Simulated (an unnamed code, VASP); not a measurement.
**Two plane-wave programs on Ti2Hg**

```
Ti Hg
1.0
     2.95302    0.00000    0.00000
     0.00000    2.95302    0.00000
     0.00000    0.00000    5.64198
Ti Hg
2 1
Direct
  0.50000 0.50000 0.27000
  0.50000 0.50000 0.73000
  0.00000 0.00000 0.00000
```

Change from the starting cell: species swapped into the FeSi2 type (P4/mmm, No. 123).

Alike in both runs: task relaxation of cell and atoms; functional PBE; k mesh 6 × 6 × 4; occupations gaussian, width 0.1 eV; no spin polarisation.

|  | VASP | unnamed code |
| --- | --- | --- |
| version | VASP 6.6.1 | unnamed code |
| potentials or method | VASP PAW PBE potentials, release 64 (Ti_sv, Hg), cutoff 600 eV | scalar-relativistic, plane waves, PAW |
| valence electrons in the cell | 36 | 44 |

The unnamed code gave:

| Property | Result |
| --- | --- |
| gap on the k mesh at the Fermi level, each at its own relaxed structure (eV) | none |
| relaxed volume (Å³/atom) | 19.21 |
| relaxed length of the cell vector where the two differ most in proportion (Å) | 6.812 |

Q: What did VASP give for the same quantities?

A: gap on the k mesh at the Fermi level, each at its own relaxed structure (eV): none; relaxed volume (Å³/atom): 19.24; relaxed length of the cell vector where the two differ most in proportion (Å): 6.827.

A gap of «none» marks a metal or a gap that the smearing closes. VASP's potentials hold 36 valence electrons a cell and the unnamed code's 44, so a difference there can come from the potentials and not from the codes.

Neither program's run includes spin-orbit coupling. Noted on VASP's run: the volume moved by over 15 %.

How long it took:

|  | VASP | unnamed code |
| --- | --- | --- |
| wall time | not given | 15 s |
| run on | 1 core | 1 thread |
| processor | AMD EPYC 7R13 (Zen 3) | Intel Xeon 6975P-C (Granite Rapids) |
| launch command | `mpirun -np 1 vasp_std > vasp.out` | `dft run input.yaml --threads 1 --pin off --max-ram 2560MiB --backend cpu --events-out ev --progress --plain --runs-dir out` |

Each time is that of a single run on a host shared with other jobs, which can slow it. The unnamed code's time covers its whole relaxation, of 10 steps. The unnamed code was a development build. These times show the scale of the cost.
